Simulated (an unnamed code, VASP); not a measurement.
BaTe in VASP and in the unnamed code

```
CELL_PARAMETERS angstrom
5.97021 0.00000 0.00000
-2.98511 5.17035 0.00000
0.00000 0.00000 7.00243
ATOMIC_POSITIONS crystal
Ba 0.66667 0.33333 0.06259
Ba 0.33333 0.66667 0.56259
Te 0.66667 0.33333 0.56261
Te 0.33333 0.66667 0.07975
```

Alike in both runs: task single point; functional PBE; k mesh 8 × 8 × 4; occupations gaussian, width 0.05 eV; no spin polarisation.

|  | VASP | unnamed code |
| --- | --- | --- |
| version | VASP 6.6.1 | unnamed code |
| potentials or method | VASP PAW PBE potentials, release 64 (Ba_sv, Te) | scalar-relativistic, plane waves, PAW |
| plane-wave cutoff (eV) | 520 | 420 |
| valence electrons in the cell | 32 | 52 |

The unnamed code gave:

* gap on the k mesh at the Fermi level (eV): 2.01
* least direct gap on the mesh (eV): 2.28
* pressure (GPa): 0.1
* traceless stress, the component that is largest in VASP (GPa): 0.09
* rms of the force components (eV/Å): 0.115

Task: Estimate VASP's values.

Result: gap on the k mesh at the Fermi level (eV): 1.94; least direct gap on the mesh (eV): 2.24; pressure (GPa): 0.3; traceless stress, the component that is largest in VASP (GPa): 0.15; rms of the force components (eV/Å): 0.122.

Atom by atom the forces differ by 0.007 eV/Å (rms over components). With one functional, cell and mesh, what is left measures potentials, basis and numerics. VASP's potentials hold 32 valence electrons a cell and the unnamed code's 52, so a difference there can come from the potentials and not from the codes.

Spin-orbit coupling is off throughout.

How long it took:

|  | VASP | unnamed code |
| --- | --- | --- |
| wall time | not given | 8.3 s |
| run on | 1 core | 2 threads |
| processor | virtual AMD Turin | Arm Neoverse V2 |
| launch command | `mpirun -np 1 vasp_std > vasp.out` | `dft run input.yaml --threads 2 --pin off --max-ram 2662MiB --backend cpu --events-out ev --progress --plain --runs-dir out` |

Each time is that of a single run on a shared host, so it is rough. A run may also have computed things that aren't shown. The unnamed code was a development build. These times show the scale of the cost.
